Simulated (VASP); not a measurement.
# CuI (F-43m) in VASP: single point with r2SCAN

Aim: the single point of CuI with r2SCAN.

Everything below comes from runs of VASP 6.6.1. Logs are shortened: lines on timing, memory, paths and dates and some standing lists are left out, and cuts for length are marked.

### Step 1. The cell of the first run

The structure is cubic, space group F-43m (No. 216). Conventional cell: a = 6.021 Å, b = 6.021 Å, c = 6.021 Å, α = 90.00°, β = 90.00°, γ = 90.00°. Cu (site symmetry -43m) has 4 I at 2.61 Å within 3.4 Å. I (site symmetry -43m) has 4 Cu at 2.61 Å within 3.4 Å.

### Step 2. Single point, r2SCAN

Input file POSCAR:

```
CuI
1.0
    0.0000000000      3.0103295172      3.0103295172
    3.0103295172      0.0000000000      3.0103295172
    3.0103295172      3.0103295172      0.0000000000
Cu I
1 1
Direct
    0.0000000000      0.0000000000      0.0000000000
    0.2500000000      0.2500000000      0.2500000000
```

Input file INCAR.step1:

```
SYSTEM = CuI
PREC = Accurate ; ENCUT = 660
ISMEAR = 0 ; SIGMA = 0.02
LREAL = .False. ; LASPH = .True.
NELM = 120 ; NBANDS = 16
GGA = PE ; ALGO = Normal
EDIFF = 1E-5 ; LWAVE = .True.
LCHARG = .False. ; GGA_COMPAT = .False.
```

Input file INCAR.step2:

```
SYSTEM = CuI
PREC = Accurate ; ENCUT = 660
EDIFF = 1E-6 ; ISMEAR = 0
SIGMA = 0.02 ; LREAL = .False.
LASPH = .True. ; NELM = 120
ALGO = Normal ; ISIF = 2
LWAVE = .False. ; LCHARG = .True.
METAGGA = R2SCAN ; LMIXTAU = .True.
LELF = .True. ; LVHAR = .True.
NBANDS = 16 ; ISTART = 1
GGA_COMPAT = .False.
```

Input file KPOINTS:

```
Automatic mesh
0
Gamma
  8 8 8
  0 0 0
```

Potentials or basis: VASP PAW PBE potentials, release 64 (Cu, I).

On the command line:

```console
> cat potpaw_PBE.64/Cu/POTCAR potpaw_PBE.64/I/POTCAR > POTCAR
> cp INCAR.step1 INCAR
> mpirun -np 1 vasp_std > vasp.out
> cp INCAR.step2 INCAR
> mpirun -np 1 vasp_std > vasp.out
```

OUTCAR:

```text
SYSTEM = CuI
   PREC = Accurate
   ENCUT = 660
   EDIFF = 1E-6
   ISMEAR = 0
   LREAL = .False.
   LASPH = .True.
   NELM = 120
   ISIF = 2
   METAGGA = R2SCAN
   ISTART = 1

 ion  position               nearest neighbor table
   1  0.000  0.000  0.000-   2 2.61   2 2.61   2 2.61   2 2.61
   2  0.250  0.250  0.250-   1 2.61   1 2.61   1 2.61   1 2.61

  LATTYP: Found a face centered cubic cell.
 ALAT       =     6.0206590344

  Lattice vectors:

 A1 = (   0.0000000000,   3.0103295172,   3.0103295172)
 A2 = (   3.0103295172,   0.0000000000,   3.0103295172)
 A3 = (   3.0103295172,   3.0103295172,   0.0000000000)

Analysis of symmetry for initial positions (statically):
=====================================================================
 Subroutine PRICEL returns:
 Original cell was already a primitive cell.

 Routine SETGRP: Setting up the symmetry group for a
 face centered cubic supercell.

 Subroutine GETGRP returns: Found 24 space group operations
 (whereof 24 operations were pure point group operations)
 out of a pool of 48 trial point group operations.

The static configuration has the point symmetry T_d .

Analysis of symmetry for dynamics (positions and initial velocities):
=====================================================================
 Subroutine PRICEL returns:
 Original cell was already a primitive cell.

 Routine SETGRP: Setting up the symmetry group for a
 face centered cubic supercell.

 Subroutine GETGRP returns: Found 24 space group operations
 (whereof 24 operations were pure point group operations)
 out of a pool of 48 trial point group operations.

The dynamic configuration has the point symmetry T_d .

 Subroutine INISYM returns: Found 24 space group operations
 (whereof 24 operations are pure point group operations),
 and found     1 'primitive' translations

----------------------------------------------------------------------------------------

                                     Primitive cell

  volume of cell :      54.5597

  direct lattice vectors                    reciprocal lattice vectors
     0.000000000  3.010329517  3.010329517    -0.166094774  0.166094774  0.166094774
     3.010329517  0.000000000  3.010329517     0.166094774 -0.166094774  0.166094774
     3.010329517  3.010329517  0.000000000     0.166094774  0.166094774 -0.166094774

  length of vectors
     4.257248830  4.257248830  4.257248830     0.287684587  0.287684587  0.287684587
[... 80 lines left out ...]
   NELM   =    120;   NELMIN=  2; NELMDL=  0     # of ELM steps
   EDIFF  = 0.1E-05   stopping-criterion for ELM
   LREAL  =      F    real-space projection
   EDIFFG = 0.1E-04   stopping-criterion for IOM
   NSW    =      0    number of steps for IOM
   IBRION =     -1    ionic relax: 0-MD 1-quasi-New 2-CG
   NFREE  =      0    steps in history (QN), initial steepest desc. (CG)
   ISIF   =      2    stress and relaxation
   ISYM   =      2    0-nonsym 1-usesym 2-fastsym
   POTIM  = 0.5000    time-step for ionic-motion
   TEBEG  =    0.0;   TEEND  =   0.0 temperature during run
   PSTRESS=    0.0 pullay stress
   NELECT =      18.0000    total number of electrons
   NUPDOWN=      -1.0000    fix difference up-down
   EMIN   =  10.00;   EMAX   =-10.00  energy-range for DOS
   EFERMI =   0.00;   METHOD = LEGACY
   ISMEAR =     0;   SIGMA  =   0.02  broadening in eV -4-tet -1-fermi 0-gaus
   EFERMI_NEDOS =   21; number of points for ismear=-14 and -15
   IALGO  =     38    algorithm
   IMIX   =      4    mixing-type and parameters
     AMIX     =   0.40;   BMIX     =  1.00
     AMIX_MAG =   1.60;   BMIX_MAG =  1.00
  volume/ion in A,a.u.               =      27.28       184.09
  Fermi-wavevector in a.u.,A,eV,Ry     =   1.131206  2.137669 17.410377  1.279627
  Thomas-Fermi vector in A             =   2.267904
   LORBIT       =      0    0 simple, 1 ext, 2 COOP (PROOUT), +10 PAW based schemes
   METAGGA = R2SCAN    functional components
   LHFCALC =     F    Hartree Fock is set to
   AEXX    =    0.0000 exact exchange contribution
   IVDW    =     0    specifies the selected vdW correction
   LEPSILON=     F    determine dielectric tensor
   LRPA    =     F    only Hartree local field effects (RPA)
 non-spin polarized calculation
 Gauss-broadening in eV      SIGMA  =   0.02
  energy-cutoff  :      660.00
  volume of cell :       54.56
 maximum number of plane-waves:      2120
   NGX = 17   NGY = 17   NGZ = 17

 number of electron      17.9999998 magnetization

 Free energy of the ion-electron system (eV)
  ---------------------------------------------------
  ext. energy  EPLUGINS =         0.00000000
  ---------------------------------------------------
  free energy    TOTEN  =       -35.79784227 eV

  energy without entropy =      -35.79784227  energy(sigma->0) =      -35.79784227

 E-fermi :   4.5933     XC(G=0):  -9.5536

 val. band max:        4.4884813415   @ k =   0.0000   0.0000   0.0000
 cond. band min:       6.1655890186   @ k =   0.0000   0.0000   0.0000
 fundamental gap:      1.6771076771
 Fermi energy:         4.5933414929

 k-point     1 :       0.0000    0.0000    0.0000
  band No.  band energies     occupation
      1     -10.1511      2.00000
      2       0.5917      2.00000
      3       0.5917      2.00000
      4       0.5917      2.00000
      5       2.5654      2.00000
      6       2.5654      2.00000
[... 433 lines left out ...]
      3       0.0218      2.00000
      4       0.5576      2.00000
      5       2.4889      2.00000
      6       2.5750      2.00000
[... 8 lines left out ...]
     15      15.7697      0.00000
     16      16.4612      0.00000

 [... further k-points ...]

------------------------ aborting loop because EDIFF is reached ----------------------------------------

  FORCE on cell =-STRESS in cart. coord.  units (eV):
  Direction    XX          YY          ZZ          XY          YZ          ZX
  --------------------------------------------------------------------------------------
  -------------------------------------------------------------------------------------
  Total       -0.0050784     -0.0050784     -0.0050784      0.0000000     -0.0000000      0.0000000
  in kB       -0.1491304     -0.1491304     -0.1491304      0.0000000     -0.0000000      0.0000000
  external PRESSURE =      -0.1491304 kB  Pullay stress =       0.0000000 kB

 VOLUME and BASIS-vectors are now :
 -----------------------------------------------------------------------------
  energy-cutoff  :      660.00
  volume of cell :       54.56
      direct lattice vectors                 reciprocal lattice vectors
     0.000000000  3.010329517  3.010329517    -0.166094774  0.166094774  0.166094774
     3.010329517  0.000000000  3.010329517     0.166094774 -0.166094774  0.166094774
     3.010329517  3.010329517  0.000000000     0.166094774  0.166094774 -0.166094774

 POSITION                                       TOTAL-FORCE (eV/Angst)
 -----------------------------------------------------------------------------------
      0.00000      0.00000      0.00000         0.000000      0.000000      0.000000
      1.50516      1.50516      1.50516        -0.000000     -0.000000     -0.000000
 -----------------------------------------------------------------------------------
    total drift:                                0.000000      0.000000      0.000000

  FREE ENERGIE OF THE ION-ELECTRON SYSTEM (eV)
  ---------------------------------------------------
  free  energy   TOTEN  =       -35.7978422653 eV

  energy  without entropy=      -35.7978422653  energy(sigma->0) =      -35.79784227
```

Wall time 1.8 min (1 thread of Intel Xeon (Emerald Rapids), shared host); peak memory 0.23 GiB.

Results:

| Quantity | Value |
| --- | --- |
| Free energy | -35.7978 eV |
| Pressure | 0.0 GPa |
| Band gap on the k mesh | 1.68 eV |

Caveat: the PAW data sets were made with another functional, which shifts forces and pressure a little; spin-orbit coupling is left out, which moves the levels of the heavy elements.
